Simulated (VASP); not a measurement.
# Nb3Sn (Pm-3n) in VASP: a series of runs

The runs below take Nb3Sn through single point, with PBE.

Program: VASP 6.6.1. These are calculated values, not measurements. Logs are shortened: lines on timing, memory, paths and dates and some standing lists are left out, and cuts for length are marked.

## (1) The cell of the first run

Symmetry: Pm-3n, No. 223, cubic system. Conventional cell: a = 5.282 Å, b = 5.282 Å, c = 5.282 Å, α = 90.00°, β = 90.00°, γ = 90.00°. Within 3.5 Å of Nb (site symmetry -4m2) lie 10 Nb at 2.64 to 3.23 Å and 4 Sn at 2.95 Å. Within 3.9 Å of Sn (site symmetry m-3) lie 12 Nb at 2.95 Å.

## (2) Single point, PBE

File INCAR:

```
SYSTEM = Nb3Sn
ALGO = All ; EDIFF = 1E-6
ENCUT = 590 ; GGA = PE
GGA_COMPAT = .FALSE. ; ISEARCH = 1
ISIF = 2 ; ISMEAR = 0
KPAR = 4 ; LASPH = .TRUE.
LCHARG = .FALSE. ; LREAL = .FALSE.
LWAVE = .FALSE. ; NBANDS = 63
NELM = 300 ; PREC = Accurate
SIGMA = 0.05
```

File KPOINTS:

```
k-points
0
G
  6 6 6
  0 0 0
```

File POSCAR:

```
Nb3Sn
1.0
    5.2821000000      0.0000000000      0.0000000000
    0.0000000000      5.2821000000      0.0000000000
    0.0000000000      0.0000000000      5.2821000000
Nb Sn
6 2
Direct
    0.2500000000      0.0000000000      0.5000000000
    0.5000000000      0.7500000000      0.0000000000
    0.7500000000      0.0000000000      0.5000000000
    0.5000000000      0.2500000000      0.0000000000
    0.0000000000      0.5000000000      0.7500000000
    0.0000000000      0.5000000000      0.2500000000
    0.0000000000      0.0000000000      0.0000000000
    0.5000000000      0.5000000000      0.5000000000
```

Potentials or basis: VASP PAW PBE potentials, release 64 (Nb_sv, Sn_d).

On the command line:

```sh
$ cat potpaw_PBE.64/Nb_sv/POTCAR potpaw_PBE.64/Sn_d/POTCAR > POTCAR
$ mpirun -np 4 vasp_std > vasp.out
```

OUTCAR:

```text
SYSTEM = Nb3Sn
   EDIFF = 1E-6
   ENCUT = 590
   GGA = PE
   ISIF = 2
   ISMEAR = 0
   LASPH = .TRUE.
   LREAL = .FALSE.
   NELM = 300
   PREC = Accurate

 ion  position               nearest neighbor table
   1  0.250  0.000  0.500-   3 2.64   3 2.64   8 2.95   7 2.95   8 2.95   7 2.95
   2  0.500  0.750  0.000-   4 2.64   4 2.64   8 2.95   8 2.95   7 2.95   7 2.95
   3  0.750  0.000  0.500-   1 2.64   1 2.64   8 2.95   7 2.95   8 2.95   7 2.95
   4  0.500  0.250  0.000-   2 2.64   2 2.64   8 2.95   8 2.95   7 2.95   7 2.95
   5  0.000  0.500  0.750-   6 2.64   6 2.64   8 2.95   7 2.95   7 2.95   8 2.95
   6  0.000  0.500  0.250-   5 2.64   5 2.64   8 2.95   7 2.95   7 2.95   8 2.95
   7  0.000  0.000  0.000-   1 2.95   2 2.95   3 2.95   4 2.95   5 2.95   6 2.95   1 2.95   3 2.95
                             5 2.95   6 2.95   2 2.95   4 2.95
   8  0.500  0.500  0.500-   1 2.95   2 2.95   3 2.95   4 2.95   5 2.95   6 2.95   2 2.95   4 2.95
                             1 2.95   3 2.95   5 2.95   6 2.95

  LATTYP: Found a simple cubic cell.
 ALAT       =     5.2821000000

  Lattice vectors:

 A1 = (   5.2821000000,   0.0000000000,   0.0000000000)
 A2 = (   0.0000000000,   5.2821000000,   0.0000000000)
 A3 = (   0.0000000000,   0.0000000000,   5.2821000000)

Analysis of symmetry for initial positions (statically):
=====================================================================
 Subroutine PRICEL returns:
 Original cell was already a primitive cell.

 Routine SETGRP: Setting up the symmetry group for a
 simple cubic supercell.

 Subroutine GETGRP returns: Found 48 space group operations
 (whereof 24 operations were pure point group operations)
 out of a pool of 48 trial point group operations.

The static configuration has the point symmetry T_h .
 The point group associated with its full space group is O_h .

Analysis of symmetry for dynamics (positions and initial velocities):
=====================================================================
 Subroutine PRICEL returns:
 Original cell was already a primitive cell.

 Routine SETGRP: Setting up the symmetry group for a
 simple cubic supercell.

 Subroutine GETGRP returns: Found 48 space group operations
 (whereof 24 operations were pure point group operations)
 out of a pool of 48 trial point group operations.

The dynamic configuration has the point symmetry T_h .
 The point group associated with its full space group is O_h .

[... 108 lines left out ...]
   NSW    =      0    number of steps for IOM
   IBRION =     -1    ionic relax: 0-MD 1-quasi-New 2-CG
   NFREE  =      0    steps in history (QN), initial steepest desc. (CG)
   ISIF   =      2    stress and relaxation
   ISYM   =      2    0-nonsym 1-usesym 2-fastsym
   POTIM  = 0.5000    time-step for ionic-motion
   TEBEG  =    0.0;   TEEND  =   0.0 temperature during run
   PSTRESS=    0.0 pullay stress
   NELECT =     106.0000    total number of electrons
   NUPDOWN=      -1.0000    fix difference up-down
   EMIN   =  10.00;   EMAX   =-10.00  energy-range for DOS
   EFERMI =   0.00;   METHOD = LEGACY
   ISMEAR =     0;   SIGMA  =   0.05  broadening in eV -4-tet -1-fermi 0-gaus
   EFERMI_NEDOS =   21; number of points for ismear=-14 and -15
   IALGO  =     58    algorithm
   IMIX   =      4    mixing-type and parameters
     AMIX     =   0.40;   BMIX     =  1.00
     AMIX_MAG =   1.60;   BMIX_MAG =  1.00
  volume/ion in A,a.u.               =      18.42       124.32
  Fermi-wavevector in a.u.,A,eV,Ry     =   1.466798  2.771845 29.272866  2.151495
  Thomas-Fermi vector in A             =   2.582492
   LORBIT       =      0    0 simple, 1 ext, 2 COOP (PROOUT), +10 PAW based schemes
   GGA     = PE    functional components
   LHFCALC =     F    Hartree Fock is set to
   AEXX    =    0.0000 exact exchange contribution
   IVDW    =     0    specifies the selected vdW correction
   LEPSILON=     F    determine dielectric tensor
   LRPA    =     F    only Hartree local field effects (RPA)
 non-spin polarized calculation
 Gauss-broadening in eV      SIGMA  =   0.05
  energy-cutoff  :      590.00
  volume of cell :      147.37
 maximum number of plane-waves:      4836
 NGX is ok and might be reduce to    42

 number of electron     106.0000023 magnetization

 Free energy of the ion-electron system (eV)
  ---------------------------------------------------
  ext. energy  EPLUGINS =         0.00000000
  ---------------------------------------------------
  free energy    TOTEN  =       -70.34278176 eV

  energy without entropy =      -70.32314213  energy(sigma->0) =      -70.33296195

 E-fermi :  11.4528     XC(G=0): -12.3670

 val. band max:       11.4526400897   @ k =   0.1667   0.0000   0.0000
 cond. band min:      11.4598519959   @ k =   0.1667   0.1667   0.1667
 fundamental gap:      0.0072119062
 Fermi energy:        11.4527547229

 k-point     1 :       0.0000    0.0000    0.0000
  band No.  band energies     occupation
      1     -43.1251      2.00000
      2     -43.0522      2.00000
      3     -43.0522      2.00000
      4     -42.8294      2.00000
      5     -42.8294      2.00000
      6     -42.8294      2.00000
[... 1309 lines left out ...]
     62      14.4485      0.00000
     63      14.6669      0.00000

------------------------ aborting loop because EDIFF is reached ----------------------------------------

  FORCE on cell =-STRESS in cart. coord.  units (eV):
  Direction    XX          YY          ZZ          XY          YZ          ZX
  --------------------------------------------------------------------------------------
  -------------------------------------------------------------------------------------
  Total        3.0018819      3.0018819      3.0018819     -0.0000000      0.0000000     -0.0000000
  in kB       32.6350536     32.6350536     32.6350536     -0.0000000      0.0000000     -0.0000000
  external PRESSURE =      32.6350536 kB  Pullay stress =       0.0000000 kB

 VOLUME and BASIS-vectors are now :
 -----------------------------------------------------------------------------
  energy-cutoff  :      590.00
  volume of cell :      147.37
      direct lattice vectors                 reciprocal lattice vectors
     5.282100000  0.000000000  0.000000000     0.189318642  0.000000000  0.000000000
     0.000000000  5.282100000  0.000000000     0.000000000  0.189318642  0.000000000
     0.000000000  0.000000000  5.282100000     0.000000000  0.000000000  0.189318642

 POSITION                                       TOTAL-FORCE (eV/Angst)
 -----------------------------------------------------------------------------------
      1.32052      0.00000      2.64105        -0.000000      0.000000     -0.000000
      2.64105      3.96157      0.00000         0.000000     -0.000000      0.000000
      3.96157      0.00000      2.64105         0.000000      0.000000      0.000000
      2.64105      1.32052      0.00000         0.000000     -0.000000      0.000000
      0.00000      2.64105      3.96157        -0.000000      0.000000     -0.000000
      0.00000      2.64105      1.32052        -0.000000     -0.000000     -0.000000
      0.00000      0.00000      0.00000         0.000000     -0.000000     -0.000000
      2.64105      2.64105      2.64105         0.000000     -0.000000     -0.000000
 -----------------------------------------------------------------------------------
    total drift:                                0.000000     -0.000000     -0.000000

  FREE ENERGIE OF THE ION-ELECTRON SYSTEM (eV)
  ---------------------------------------------------
  free  energy   TOTEN  =       -70.3427817647 eV

  energy  without entropy=      -70.3231416310  energy(sigma->0) =      -70.33296170
```

OSZICAR:

```text
N       E                     dE             d eps       ncg     rms           ort
DAV:   1     0.197248896559E+04    0.19725E+04   -0.56023E+04  1260   0.254E+03
DAV:   2     0.254170490832E+03   -0.17183E+04   -0.16819E+04  1260   0.892E+02
DAV:   3    -0.334954647812E+02   -0.28767E+03   -0.27754E+03  1260   0.309E+02
DAV:   4    -0.699241198322E+02   -0.36429E+02   -0.35405E+02  1260   0.940E+01
DAV:   5    -0.731189620862E+02   -0.31948E+01   -0.31561E+01  1260   0.241E+01
SDA:   6    -0.666075117835E+02    0.65115E+01   -0.31561E+01  1260   0.185E+02   0.000E+00
CGA:   7    -0.693546718283E+02   -0.27472E+01   -0.27402E+01  1260   0.201E+01  -0.371E-01
CGA:   8    -0.700247096529E+02   -0.67004E+00   -0.66939E+00  1260   0.721E+00   0.738E-02
CGA:   9    -0.701884521039E+02   -0.16374E+00   -0.16375E+00  1260   0.230E+00   0.463E-04
CGA:  10    -0.702575143796E+02   -0.69062E-01   -0.69127E-01  1260   0.118E+00  -0.706E-03
CGA:  11    -0.703004520996E+02   -0.42938E-01   -0.43045E-01  1260   0.663E-01  -0.724E-03
CGA:  12    -0.703212833610E+02   -0.20831E-01   -0.20852E-01  1260   0.306E-01  -0.241E-03
[... 14 lines left out ...]
CGA:  27    -0.703427808205E+02   -0.16081E-05   -0.16174E-05  1260   0.291E-05   0.603E-06
CGA:  28    -0.703427817647E+02   -0.94420E-06   -0.94947E-06  1260   0.163E-05   0.218E-06
   1 F= -.70342782E+02 E0= -.70332962E+02  d E =-.196401E-01
```

Wall time 2.2 min (4 MPI ranks of Intel Xeon Platinum 8259CL at 2.50GHz (Skylake/Cascade Lake), shared host); peak memory 0.54 GiB.

What came out:

* Free energy: -70.3428 eV
* Pressure: 3.3 GPa
* Band gap on the k mesh: zero (bands 53 and 54 overlap by 0.57 eV)

Caveat: the cell stands under pressure; spin-orbit coupling is left out, which moves the levels of the heavy elements.

## (3) Single point, PBE (18.05 Å³/atom)

This run uses another cell than the first one, of 18.05 Å³/atom.

File INCAR:

```
PREC = Accurate
ENCUT = 590
EDIFF = 1E-6
ISMEAR = 0
SIGMA = 0.05
LREAL = False
LASPH = True
NELM = 300
ALGO = All
ISIF = 2
LWAVE = False
LCHARG = False
GGA = PE
NBANDS = 63
GGA_COMPAT = False
ISEARCH = 1
KPAR = 4
```

File KPOINTS:

```
Automatic mesh
0
Gamma
  6 6 6
```

Edit POSCAR of step 2 so:

```diff
@@ -2,5 +2,5 @@
 1.0
-    5.2821000000      0.0000000000      0.0000000000
-    0.0000000000      5.2821000000      0.0000000000
-    0.0000000000      0.0000000000      5.2821000000
+    5.2463938573      0.0000000000      0.0000000000
+    0.0000000000      5.2463938573      0.0000000000
+    0.0000000000      0.0000000000      5.2463938573
 Nb Sn
```

Potentials or basis: VASP PAW PBE potentials, release 64 (Nb_sv, Sn_d).

On the command line:

```sh
$ cat potpaw_PBE.64/Nb_sv/POTCAR potpaw_PBE.64/Sn_d/POTCAR > POTCAR
$ mpirun -np 4 vasp_std > vasp.out
```

Wall time 2.2 min (4 MPI ranks of Intel Xeon Platinum 8259CL at 2.50GHz (Skylake/Cascade Lake), shared host); peak memory 0.53 GiB.

It converged, with:

```yaml
Free_energy: -70.2469 eV
Pressure: 7.0 GPa
Band_gap_on_the_k_mesh: zero (bands 53 and 54 overlap by 0.59 eV)
```

Levels at points of the mesh, in eV from the Fermi level:
```
           k point  band 49  band 50  band 51  band 52  band 53  band 54  band 55  band 56  band 57  band 58
(0.00, 0.00, 0.00)    -1.44    -0.57    -0.57    -0.57    -0.07    -0.07     2.44     2.45     2.50     2.67
(0.50, 0.00, 0.00)    -1.05    -1.05    -0.88    -0.88    -0.36    -0.36     1.57     1.59     2.23     2.27
(0.50, 0.50, 0.00)     0.10     0.10     0.15     0.15     0.23     0.58     0.65     0.65     0.77     0.91
(0.50, 0.50, 0.50)     0.02     0.02     0.02     0.02     0.14     0.14     0.14     0.14     0.14     0.14
```

Caveat: the cell stands under pressure; spin-orbit coupling is left out, which moves the levels of the heavy elements.

## (4) Single point, PBE (18.80 Å³/atom)

This run uses another cell than the first one, of 18.80 Å³/atom.

File INCAR:

```
ALGO = All
EDIFF = 1E-6
ENCUT = 590
GGA = PE
GGA_COMPAT = F
ISEARCH = 1
ISIF = 2
ISMEAR = 0
KPAR = 4
LASPH = T
LCHARG = T
LREAL = F
LVHAR = T
LWAVE = F
NBANDS = 63
NELM = 300
PREC = Accurate
SIGMA = 0.05
```

File KPOINTS:

```
k-points
0
Gamma
  6 6 6
```

Edit POSCAR of step 3 so:

```diff
@@ -2,5 +2,5 @@
 1.0
-    5.2463938573      0.0000000000      0.0000000000
-    0.0000000000      5.2463938573      0.0000000000
-    0.0000000000      0.0000000000      5.2463938573
+    5.3182711981      0.0000000000      0.0000000000
+    0.0000000000      5.3182711981      0.0000000000
+    0.0000000000      0.0000000000      5.3182711981
 Nb Sn
```

Potentials or basis: VASP PAW PBE potentials, release 64 (Nb_sv, Sn_d).

On the command line:

```sh
$ cat potpaw_PBE.64/Nb_sv/POTCAR potpaw_PBE.64/Sn_d/POTCAR > POTCAR
$ mpirun -np 4 vasp_std > vasp.out
```

OUTCAR:

```text
EDIFF = 1E-6
   ENCUT = 590
   GGA = PE
   ISIF = 2
   ISMEAR = 0
   LASPH = T
   LREAL = F
   NELM = 300
   PREC = Accurate

 ion  position               nearest neighbor table
   1  0.250  0.000  0.500-   3 2.66   3 2.66   8 2.97   7 2.97   8 2.97   7 2.97
   2  0.500  0.750  0.000-   4 2.66   4 2.66   8 2.97   8 2.97   7 2.97   7 2.97
   3  0.750  0.000  0.500-   1 2.66   1 2.66   8 2.97   7 2.97   8 2.97   7 2.97
   4  0.500  0.250  0.000-   2 2.66   2 2.66   8 2.97   8 2.97   7 2.97   7 2.97
   5  0.000  0.500  0.750-   6 2.66   6 2.66   8 2.97   7 2.97   7 2.97   8 2.97
   6  0.000  0.500  0.250-   5 2.66   5 2.66   8 2.97   7 2.97   7 2.97   8 2.97
   7  0.000  0.000  0.000-   1 2.97   2 2.97   3 2.97   4 2.97   5 2.97   6 2.97   1 2.97   3 2.97
                             5 2.97   6 2.97   2 2.97   4 2.97
   8  0.500  0.500  0.500-   1 2.97   2 2.97   3 2.97   4 2.97   5 2.97   6 2.97   2 2.97   4 2.97
                             1 2.97   3 2.97   5 2.97   6 2.97

  LATTYP: Found a simple cubic cell.
 ALAT       =     5.3182711981

  Lattice vectors:

 A1 = (   5.3182711981,   0.0000000000,   0.0000000000)
 A2 = (   0.0000000000,   5.3182711981,   0.0000000000)
 A3 = (   0.0000000000,   0.0000000000,   5.3182711981)

[... 192 lines left out ...]
      1     -43.4481      2.00000
      2     -43.3816      2.00000
      3     -43.3816      2.00000
      4     -43.1744      2.00000
      5     -43.1744      2.00000
      6     -43.1744      2.00000
[... 1309 lines left out ...]
     62      13.7348      0.00000
     63      13.7889      0.00000

------------------------ aborting loop because EDIFF is reached ----------------------------------------

  FORCE on cell =-STRESS in cart. coord.  units (eV):
  Direction    XX          YY          ZZ          XY          YZ          ZX
  --------------------------------------------------------------------------------------
  -------------------------------------------------------------------------------------
  Total       -0.1977881     -0.1977881     -0.1977881     -0.0000000      0.0000000     -0.0000000
  in kB       -2.1066834     -2.1066834     -2.1066834     -0.0000000      0.0000000     -0.0000000
  external PRESSURE =      -2.1066834 kB  Pullay stress =       0.0000000 kB

 VOLUME and BASIS-vectors are now :
 -----------------------------------------------------------------------------
  energy-cutoff  :      590.00
  volume of cell :      150.42
      direct lattice vectors                 reciprocal lattice vectors
     5.318271198  0.000000000  0.000000000     0.188031028  0.000000000  0.000000000
     0.000000000  5.318271198  0.000000000     0.000000000  0.188031028  0.000000000
     0.000000000  0.000000000  5.318271198     0.000000000  0.000000000  0.188031028

 POSITION                                       TOTAL-FORCE (eV/Angst)
 -----------------------------------------------------------------------------------
      1.32957      0.00000      2.65914         0.000000     -0.000000      0.000000
      2.65914      3.98870      0.00000         0.000000     -0.000000     -0.000000
      3.98870      0.00000      2.65914        -0.000000      0.000000      0.000000
      2.65914      1.32957      0.00000        -0.000000      0.000000     -0.000000
      0.00000      2.65914      3.98870        -0.000000      0.000000      0.000000
      0.00000      2.65914      1.32957        -0.000000      0.000000     -0.000000
      0.00000      0.00000      0.00000        -0.000000      0.000000     -0.000000
      2.65914      2.65914      2.65914        -0.000000      0.000000     -0.000000
 -----------------------------------------------------------------------------------
    total drift:                                0.000000     -0.000000     -0.000000

  FREE ENERGIE OF THE ION-ELECTRON SYSTEM (eV)
  ---------------------------------------------------
  free  energy   TOTEN  =       -70.3727311676 eV

  energy  without entropy=      -70.3532032283  energy(sigma->0) =      -70.36296720
```

OSZICAR:

```text
N       E                     dE             d eps       ncg     rms           ort
DAV:   1     0.193063738058E+04    0.19306E+04   -0.56085E+04  1260   0.253E+03
DAV:   2     0.242132201797E+03   -0.16885E+04   -0.16526E+04  1260   0.885E+02
DAV:   3    -0.350544477678E+02   -0.27719E+03   -0.26771E+03  1260   0.304E+02
DAV:   4    -0.699592978444E+02   -0.34905E+02   -0.33897E+02  1260   0.923E+01
DAV:   5    -0.732705854843E+02   -0.33113E+01   -0.32769E+01  1260   0.253E+01
SDA:   6    -0.664853392236E+02    0.67852E+01   -0.32769E+01  1260   0.192E+02   0.000E+00
CGA:   7    -0.693376853052E+02   -0.28523E+01   -0.28464E+01  1260   0.216E+01  -0.211E-01
CGA:   8    -0.700510731699E+02   -0.71339E+00   -0.71720E+00  1260   0.775E+00  -0.157E-01
CGA:   9    -0.702212936609E+02   -0.17022E+00   -0.17022E+00  1260   0.238E+00   0.150E-03
CGA:  10    -0.702915245475E+02   -0.70231E-01   -0.70284E-01  1260   0.116E+00  -0.610E-03
CGA:  11    -0.703328019705E+02   -0.41277E-01   -0.41367E-01  1260   0.647E-01  -0.643E-03
CGA:  12    -0.703529933376E+02   -0.20191E-01   -0.20208E-01  1260   0.285E-01  -0.198E-03
[... 17 lines left out ...]
CGA:  30    -0.703727304151E+02   -0.12492E-05   -0.12814E-05  1260   0.290E-05  -0.375E-06
CGA:  31    -0.703727311676E+02   -0.75253E-06   -0.78289E-06  1260   0.168E-05   0.492E-06
   1 F= -.70372731E+02 E0= -.70362967E+02  d E =-.195279E-01
```

Run time: 73 s. Hardware: 4 MPI ranks of AMD EPYC 9R45 (Zen 5), shared host; peak memory 0.53 GiB.

What came out:

| Quantity | Value |
| --- | --- |
| Free energy | -70.3727 eV |
| Pressure | -0.2 GPa |
| Band gap on the k mesh | zero (bands 53 and 54 overlap by 0.57 eV) |

Levels at points of the mesh, in eV from the Fermi level:
```csv
k point,band 49,band 50,band 51,band 52,band 53,band 54,band 55,band 56,band 57,band 58
"(0.00, 0.00, 0.00)",-1.33,-0.53,-0.53,-0.53,-0.06,-0.06,2.33,2.33,2.35,2.44
"(0.50, 0.00, 0.00)",-0.98,-0.98,-0.82,-0.82,-0.39,-0.39,1.47,1.50,2.15,2.23
"(0.50, 0.50, 0.00)",0.08,0.08,0.17,0.18,0.18,0.58,0.60,0.60,0.75,0.91
"(0.50, 0.50, 0.50)",0.04,0.04,0.04,0.04,0.10,0.10,0.10,0.10,0.10,0.10
```

Caveat: spin-orbit coupling is left out, which moves the levels of the heavy elements.

## (5) The runs side by side

| cell | gap on the mesh (eV) | pressure (GPa) |
| --- | --- | --- |
| a = 5.282 Å, 8 atoms | none | 3.3 |
| a = 5.246 Å, 8 atoms | none | 7.0 |
| a = 5.318 Å, 8 atoms | none | -0.2 |

Alike in all rows: task single point; level PBE; potentials or basis VASP PAW PBE potentials, release 64 (Nb_sv, Sn_d); no spin polarisation; k mesh 6 × 6 × 6; cutoff (eV) 590; smearing gaussian 0.05 eV.

Caveats: spin-orbit coupling is left out, which moves the levels of the heavy elements; the cell stands under pressure (at least some runs).

Total energies depend on the potentials used, so only differences within one code and one set of settings carry meaning.
